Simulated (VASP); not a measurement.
# TaSi6 (R-3m) in VASP: notebook

TaSi6 is run at these levels: PBE; tasks: single point.

Everything below comes from runs of VASP 6.6.1. Logs are shortened: lines on timing, memory, paths and dates and some standing lists are left out, and cuts for length are marked.

### 1 The cell of the first run

The structure is trigonal, space group R-3m (No. 166). The conventional cell has a = 4.370 Å, b = 4.370 Å, c = 19.223 Å, α = 90.00°, β = 90.00°, γ = 120.00°. Ta (site symmetry -3m) has 14 Si at 2.72 to 2.92 Å within 3.6 Å. Within 3.3 Å of Si (site symmetry 3m) lie 11 Si at 2.48 to 3.22 Å and 3 Ta at 2.72 Å. Si (site symmetry 3m) has 11 Si at 2.48 to 3.45 Å and 3 Ta at 2.92 Å within 3.5 Å. Within 3.5 Å of Si (site symmetry 3m) lie 13 Si at 2.65 to 3.33 Å and 1 Ta at 2.75 Å.

### 2 Single point, PBE

INCAR reads:

```
PREC = Accurate ; ENCUT = 520
EDIFF = 1E-6 ; ISMEAR = 0
SIGMA = 0.1 ; LREAL = F
LASPH = T ; NELM = 60
ALGO = Normal ; ISIF = 2
LWAVE = F ; LCHARG = F
GGA = PE ; NBANDS = 26
```

KPOINTS reads:

```
regular mesh
0
Gamma
  6 6 6
```

POSCAR reads:

```
TaSi6
1.0
    2.1852215227      1.2616382344      6.4075538406
   -2.1852215227      1.2616382344      6.4075538406
    0.0000000000     -2.5232764687      6.4075538406
Ta Si
1 6
Direct
    0.0000000000      0.0000000000      0.0000000000
    0.2811124102      0.2811124102      0.2811124102
    0.5898417998      0.5898417998      0.5898417998
    0.8567624990      0.8567624990      0.8567624990
    0.1432375010      0.1432375010      0.1432375010
    0.4101582002      0.4101582002      0.4101582002
    0.7188875898      0.7188875898      0.7188875898
```

Potentials or basis: VASP PAW PBE potentials, release 64 (Ta_pv, Si).

The run is started by

```bash
$ cat potpaw_PBE.64/Ta_pv/POTCAR potpaw_PBE.64/Si/POTCAR > POTCAR
$ mpirun -np 1 vasp_std > vasp.out
```

OUTCAR:

```text
PREC = Accurate
   ENCUT = 520
   EDIFF = 1E-6
   ISMEAR = 0
   LREAL = F
   LASPH = T
   NELM = 60
   ISIF = 2
   GGA = PE

 ion  position               nearest neighbor table
   1  0.000  0.000  0.000-   7 2.72   2 2.72   7 2.72   7 2.72   2 2.72   2 2.72   5 2.75   4 2.75
                             3 2.92   6 2.92   3 2.92   6 2.92   3 2.92   6 2.92
   2  0.281  0.281  0.281-   6 2.48   3 2.57   3 2.57   3 2.57   5 2.65   1 2.72   1 2.72   1 2.72
                             4 3.07   4 3.07   4 3.07
   3  0.590  0.590  0.590-   7 2.48   2 2.57   2 2.57   2 2.57   4 2.83   4 2.83   4 2.83   1 2.92
                             1 2.92   1 2.92
   4  0.857  0.857  0.857-   7 2.65   5 2.68   5 2.68   5 2.68   1 2.75   3 2.83   3 2.83   3 2.83
                             2 3.07   2 3.07   2 3.07
   5  0.143  0.143  0.143-   2 2.65   4 2.68   4 2.68   4 2.68   1 2.75   6 2.83   6 2.83   6 2.83
                             7 3.07   7 3.07   7 3.07
   6  0.410  0.410  0.410-   2 2.48   7 2.57   7 2.57   7 2.57   5 2.83   5 2.83   5 2.83   1 2.92
                             1 2.92   1 2.92
   7  0.719  0.719  0.719-   3 2.48   6 2.57   6 2.57   6 2.57   4 2.65   1 2.72   1 2.72   1 2.72
                             5 3.07   5 3.07   5 3.07

  LATTYP: Found a trigonal (rhomboedric) cell.
 ALAT       =     6.8864846154
 COS(alpha) =     0.7986156252

  Lattice vectors:

 A1 = (   2.1852215227,   1.2616382344,   6.4075538406)
 A2 = (  -2.1852215227,   1.2616382344,   6.4075538406)
 A3 = (   0.0000000000,  -2.5232764687,   6.4075538406)

Analysis of symmetry for initial positions (statically):
=====================================================================
 Subroutine PRICEL returns:
 Original cell was already a primitive cell.

 Routine SETGRP: Setting up the symmetry group for a
 trigonal (rhombohedral) supercell.

 Subroutine GETGRP returns: Found 12 space group operations
 (whereof 12 operations were pure point group operations)
 out of a pool of 12 trial point group operations.

The static configuration has the point symmetry D_3d.

Analysis of symmetry for dynamics (positions and initial velocities):
=====================================================================
 Subroutine PRICEL returns:
 Original cell was already a primitive cell.

 Routine SETGRP: Setting up the symmetry group for a
 trigonal (rhombohedral) supercell.

 Subroutine GETGRP returns: Found 12 space group operations
 (whereof 12 operations were pure point group operations)
 out of a pool of 12 trial point group operations.

The dynamic configuration has the point symmetry D_3d.

 Subroutine INISYM returns: Found 12 space group operations
 (whereof 12 operations are pure point group operations),
 and found     1 'primitive' translations

----------------------------------------------------------------------------------------

                                     Primitive cell

  volume of cell :     105.9922

  direct lattice vectors                    reciprocal lattice vectors
     2.185221523  1.261638234  6.407553841     0.228809754  0.132103373  0.052021932
    -2.185221523  1.261638234  6.407553841    -0.228809754  0.132103373  0.052021932
     0.000000000 -2.523276469  6.407553841     0.000000000 -0.264206747  0.052021932

  length of vectors
     6.886484615  6.886484615  6.886484615     0.269279569  0.269279569  0.269279569

  position of ions in fractional coordinates (direct lattice)
     0.000000000  0.000000000  0.000000000
     0.281112410  0.281112410  0.281112410
     0.589841800  0.589841800  0.589841800
     0.856762499  0.856762499  0.856762499
     0.143237501  0.143237501  0.143237501
     0.410158200  0.410158200  0.410158200
     0.718887590  0.718887590  0.718887590

  ion indices of the primitive-cell ions
   primitive index   ion index
                 1           1
                 2           2
                 3           3
                 4           4
                 5           5
                 6           6
                 7           7

----------------------------------------------------------------------------------------

 KPOINTS: regular mesh

Automatic generation of k-mesh.
 Grid dimensions read from file:
 generate k-points for:    6    6    6

 Generating k-lattice:

  Cartesian coordinates                     Fractional coordinates (reciprocal lattice)
     0.038134959  0.022017229  0.008670322     0.166666667  0.000000000 -0.000000000
    -0.038134959  0.022017229  0.008670322     0.000000000  0.166666667 -0.000000000
     0.000000000 -0.044034458  0.008670322    -0.000000000 -0.000000000  0.166666667

  Length of vectors
     0.044879928  0.044879928  0.044879928

  Shift w.r.t. Gamma in fractional coordinates (k-lattice)
     0.000000000  0.000000000  0.000000000

 Subroutine IBZKPT returns following result:
 ===========================================

 Found     32 irreducible k-points:

 Following reciprocal coordinates:
            Coordinates               Weight
  0.000000  0.000000  0.000000      1.000000
  0.166667 -0.000000  0.000000      6.000000
  0.333333  0.000000  0.000000      6.000000
  0.500000  0.000000  0.000000      3.000000
  0.166667  0.166667  0.000000      6.000000
  0.333333  0.166667  0.000000     12.000000
[... 16 lines left out ...]
  0.500000  0.500000  0.166667      6.000000
 -0.333333  0.500000  0.166667     12.000000
 [... further k-points ...]
   k-points           NKPTS =     32   k-points in BZ     NKDIM =     32   number of bands    NBANDS=     26
   number of dos      NEDOS =    301   number of ions     NIONS =      7
   total plane-waves  NPLWV = 157464
   dimension x,y,z NGX =    54 NGY =   54 NGZ =   54
   dimension x,y,z NGXF=   108 NGYF=  108 NGZF=  108
   ions per type =               1   6
   NGX,Y,Z   is equivalent  to a cutoff of  13.04, 13.04, 13.04 a.u.
   NGXF,Y,Z  is equivalent  to a cutoff of  26.07, 26.07, 26.07 a.u.
 SYSTEM =  unknown system
   PREC   = accura    normal or accurate (medium, high low for compatibility)
   ISTART =      0    job   : 0-new  1-cont  2-samecut
   ICHARG =      2    charge: 1-file 2-atom 10-const
   ISPIN  =      1    spin polarized calculation?
   LNONCOLLINEAR =      F non collinear calculations
   LSORBIT =      F    spin-orbit coupling
   LASPH  =      T    aspherical Exc in radial PAW
   ENCUT  =  520.0 eV  38.22 Ry    6.18 a.u.  12.80 12.80 12.80*2*pi/ulx,y,z
   NELM   =     60;   NELMIN=  2; NELMDL= -5     # of ELM steps
   EDIFF  = 0.1E-05   stopping-criterion for ELM
   LREAL  =      F    real-space projection
   EDIFFG = 0.1E-04   stopping-criterion for IOM
   NSW    =      0    number of steps for IOM
   IBRION =     -1    ionic relax: 0-MD 1-quasi-New 2-CG
   NFREE  =      0    steps in history (QN), initial steepest desc. (CG)
   ISIF   =      2    stress and relaxation
   ISYM   =      2    0-nonsym 1-usesym 2-fastsym
   POTIM  = 0.5000    time-step for ionic-motion
   TEBEG  =    0.0;   TEEND  =   0.0 temperature during run
   PSTRESS=    0.0 pullay stress
   NELECT =      35.0000    total number of electrons
   NUPDOWN=      -1.0000    fix difference up-down
   EMIN   =  10.00;   EMAX   =-10.00  energy-range for DOS
   EFERMI =   0.00;   METHOD = LEGACY
   ISMEAR =     0;   SIGMA  =   0.10  broadening in eV -4-tet -1-fermi 0-gaus
   EFERMI_NEDOS =   21; number of points for ismear=-14 and -15
   IALGO  =     38    algorithm
   IMIX   =      4    mixing-type and parameters
     AMIX     =   0.40;   BMIX     =  1.00
     AMIX_MAG =   1.60;   BMIX_MAG =  1.00
  volume/ion in A,a.u.               =      15.14       102.18
  Fermi-wavevector in a.u.,A,eV,Ry     =   1.131548  2.138315 17.420905  1.280400
  Thomas-Fermi vector in A             =   2.268247
   LORBIT       =      0    0 simple, 1 ext, 2 COOP (PROOUT), +10 PAW based schemes
   GGA     = PE    functional components
   LHFCALC =     F    Hartree Fock is set to
   AEXX    =    0.0000 exact exchange contribution
   IVDW    =     0    specifies the selected vdW correction
   LEPSILON=     F    determine dielectric tensor
   LRPA    =     F    only Hartree local field effects (RPA)
 non-spin polarized calculation
 Gauss-broadening in eV      SIGMA  =   0.10
  energy-cutoff  :      520.00
  volume of cell :      105.99
 maximum number of plane-waves:      2874
 NGX is ok and might be reduce to    54

 number of electron      34.9999999 magnetization

 Free energy of the ion-electron system (eV)
  ---------------------------------------------------
  ext. energy  EPLUGINS =         0.00000000
  ---------------------------------------------------
  free energy    TOTEN  =       -41.85368263 eV

  energy without entropy =      -41.82750182  energy(sigma->0) =      -41.84059222

 E-fermi :   9.1459     XC(G=0): -11.3541

 val. band max:        9.1383778121   @ k =   0.5000   0.3333   0.0000
 cond. band min:       9.1462528162   @ k =  -0.3333   0.5000   0.3333
 fundamental gap:      0.0078750041
 Fermi energy:         9.1458506490

 k-point     1 :       0.0000    0.0000    0.0000
  band No.  band energies     occupation
      1     -25.3252      2.00000
      2     -25.2107      2.00000
      3     -25.2107      2.00000
      4      -4.4454      2.00000
      5      -1.0729      2.00000
      6      -0.7743      2.00000
[... 18 lines left out ...]
     25      11.9692      0.00000
     26      12.5860      0.00000

 k-point     2 :       0.1667   -0.0000    0.0000
  band No.  band energies     occupation
      1     -25.3245      2.00000
      2     -25.2158      2.00000
      3     -25.2119      2.00000
      4      -4.1335      2.00000
      5      -1.0691      2.00000
      6      -0.2767      2.00000
[... 18 lines left out ...]
     25      12.3040      0.00000
[... 608 lines left out ...]
     25      13.9262      0.00000
     26      14.2005      0.00000

 k-point    24 :      -0.3333    0.5000    0.1667
  band No.  band energies     occupation
      1     -25.3225      2.00000
      2     -25.2286      2.00000
      3     -25.2182      2.00000
      4      -1.8525      2.00000
      5      -1.3756      2.00000
      6      -0.6230      2.00000
[... 18 lines left out ...]
     25      13.4176      0.00000
     26      14.3988      0.00000

 [... further k-points ...]

------------------------ aborting loop because EDIFF is reached ----------------------------------------

  FORCE on cell =-STRESS in cart. coord.  units (eV):
  Direction    XX          YY          ZZ          XY          YZ          ZX
  --------------------------------------------------------------------------------------
  -------------------------------------------------------------------------------------
  Total        0.0578774      0.0578774      0.1248164      0.0000000      0.0000000      0.0000000
  in kB        0.8748741      0.8748741      1.8867248      0.0000000      0.0000000      0.0000000
  external PRESSURE =       1.2121577 kB  Pullay stress =       0.0000000 kB

 VOLUME and BASIS-vectors are now :
 -----------------------------------------------------------------------------
  energy-cutoff  :      520.00
  volume of cell :      105.99
      direct lattice vectors                 reciprocal lattice vectors
     2.185221523  1.261638234  6.407553841     0.228809754  0.132103373  0.052021932
    -2.185221523  1.261638234  6.407553841    -0.228809754  0.132103373  0.052021932
     0.000000000 -2.523276469  6.407553841     0.000000000 -0.264206747  0.052021932

 POSITION                                       TOTAL-FORCE (eV/Angst)
 -----------------------------------------------------------------------------------
      0.00000      0.00000      0.00000        -0.000000     -0.000000      0.000000
      0.00000      0.00000      5.40373         0.000000      0.000000      0.000176
      0.00000      0.00000     11.33833         0.000000     -0.000000     -0.007694
      0.00000      0.00000     16.46926         0.000000     -0.000000     -0.036725
      0.00000      0.00000      2.75341         0.000000      0.000000      0.036725
      0.00000      0.00000      7.88433         0.000000      0.000000      0.007694
      0.00000      0.00000     13.81893         0.000000     -0.000000     -0.000176
 -----------------------------------------------------------------------------------
    total drift:                                0.000000      0.000000     -0.000000

  FREE ENERGIE OF THE ION-ELECTRON SYSTEM (eV)
  ---------------------------------------------------
  free  energy   TOTEN  =       -41.8536826284 eV

  energy  without entropy=      -41.8275018215  energy(sigma->0) =      -41.84059222
```

Wall time 3.6 min (1 thread of Intel Xeon Platinum 8488C (Sapphire Rapids), shared host); peak memory 0.41 GiB.

Results:

```
Free energy            : -41.8537 eV
Pressure               : 0.1 GPa
Largest force          : 0.037 eV/Å
Band gap on the k mesh : zero (an odd number of electrons rules out a gap without spin polarisation)
```

Forces in eV/Å, atoms in the order of the input:
```
Ta   0.000  0.000  0.000
Si   0.000  0.000  0.000
Si   0.000  0.000 -0.008
Si   0.000  0.000 -0.037
Si   0.000  0.000  0.037
Si   0.000  0.000  0.008
Si   0.000  0.000  0.000
```

Stress tensor (GPa, compression positive):
```
0.09 0.00 0.00
0.00 0.09 0.00
0.00 0.00 0.19
```

Caveat: spin-orbit coupling is left out, which moves the levels of the heavy elements; an odd number of electrons without spin polarisation forces a metal; a magnetic or distorted state may lie lower.

### 3 Single point, PBE

This run uses another cell than the first one, of 19.19 Å³/atom.

INCAR reads:

```
SYSTEM = TaSi6
PREC = Accurate
ENCUT = 520
EDIFF = 1E-6
ISMEAR = 0
SIGMA = 0.1
LREAL = .FALSE.
LASPH = .TRUE.
NELM = 80
ALGO = Normal
ISIF = 2
LWAVE = .FALSE.
LCHARG = .TRUE.
GGA = PE
LELF = .TRUE.
LVHAR = .TRUE.
NBANDS = 26
```

KPOINTS reads:

```
Automatic mesh
0
G
  6 6 6
  0 0 0
```

POSCAR reads:

```
TaSi6
1.0
    2.3852650100      1.3771334000      6.8164625500
   -2.3852650100      1.3771334000      6.8164625500
    0.0000000000     -2.7542668000      6.8164625500
Ta Si
1 6
Direct
    0.0000000000      0.0000000000      0.0000000000
    0.2857142900      0.2857142900      0.2857142900
    0.5714285700      0.5714285700      0.5714285700
    0.8571428600      0.8571428600      0.8571428600
    0.1428571400      0.1428571400      0.1428571400
    0.4285714300      0.4285714300      0.4285714300
    0.7142857100      0.7142857100      0.7142857100
```

Potentials or basis: VASP PAW PBE potentials, release 64 (Ta_pv, Si).

The run is started by

```bash
$ cat potpaw_PBE.64/Ta_pv/POTCAR potpaw_PBE.64/Si/POTCAR > POTCAR
$ mpirun -np 1 vasp_std > vasp.out
```

Wall time 4.1 min (1 thread of Intel Xeon Platinum 8488C (Sapphire Rapids), shared host); peak memory 0.44 GiB.

It converged, with:

```
Free energy            : -39.6833 eV
Pressure               : -16.2 GPa
Largest force          : 0.673 eV/Å
Band gap on the k mesh : zero (an odd number of electrons rules out a gap without spin polarisation)
```

Forces in eV/Å, atoms in the order of the input:
```
Ta   0.000  0.000  0.000
Si   0.000  0.000  0.607
Si   0.000  0.000  0.673
Si   0.000  0.000  0.416
Si   0.000  0.000 -0.416
Si   0.000  0.000 -0.673
Si   0.000  0.000 -0.607
```

Stress tensor (GPa, compression positive):
```
-15.45   0.00   0.00
  0.00 -15.45   0.00
  0.00   0.00 -17.64
```

Levels at points of the mesh, in eV from the Fermi level:
```
           k point  band 14  band 15  band 16  band 17  band 18  band 19  band 20  band 21
(0.00, 0.00, 0.00)    -2.35    -2.35    -2.11    -0.37    -0.37    -0.21     0.11     0.11
(0.50, 0.00, 0.00)    -1.10    -0.69    -0.29     0.19     0.36     1.24     1.80     1.81
(0.50, 0.50, 0.00)    -2.20    -1.26    -1.13    -0.59    -0.26     1.27     1.74     2.15
(0.50, 0.50, 0.50)    -2.15    -2.09    -2.09    -1.81    -0.69    -0.69     0.37     0.41
```

Caveat: the cell stands under tension; spin-orbit coupling is left out, which moves the levels of the heavy elements; an odd number of electrons without spin polarisation forces a metal; a magnetic or distorted state may lie lower.
